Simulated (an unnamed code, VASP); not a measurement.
# GaN: VASP beside the unnamed code

```xyz
2
Lattice="0.0000 2.2277 2.2277 2.2277 0.0000 2.2277 2.2277 2.2277 0.0000" Properties=species:S:1:pos:R:3 pbc="T T T"
Ga    0.0000    0.0000    0.0000
N     1.1139    1.1139    1.1139
```

Alike in both runs: functional LDA; k mesh 16 × 16 × 16; occupations fermi-dirac, width 0.08 eV; no spin polarisation.

The unnamed code relaxed the structure, and its values are those at the end. VASP's run is a single point on that final structure, the one shown.

```csv
,VASP,unnamed code
version,VASP 6.6.1,unnamed code
potentials or method,"VASP PAW LDA potentials, release 64 (Ga_d, N_h)","PAW with the unnamed code's default frozen-core files, scalar-relativistic"
plane-wave cutoff (eV),1330,420
valence electrons in the cell,18,18
```

The unnamed code gave:

- pressure (GPa): 0.0

Problem. Which values does VASP return?

Solution. Pressure (GPa): 1.0.

LDA's correlation is that of Perdew and Zunger in VASP and of Perdew and Wang (1992) in the unnamed code.

Run times:

|  | VASP | unnamed code |
| --- | --- | --- |
| wall time | not given | 32 s |
| run on | 1 core | 1 thread |
| processor | Intel Xeon Platinum 8259CL (Skylake/Cascade Lake) | Arm Neoverse V1 |
| launch command | `mpirun -np 1 vasp_std > vasp.out` | `dft run input.yaml --threads 1 --pin off --max-ram 2560MiB --backend cpu --events-out ev --progress --plain --runs-dir out` |

Each time is that of a single run on a host shared with other jobs, which can slow it. The unnamed code's time covers its whole relaxation, of 7 steps. The unnamed code was a development build. These times show the scale of the cost.
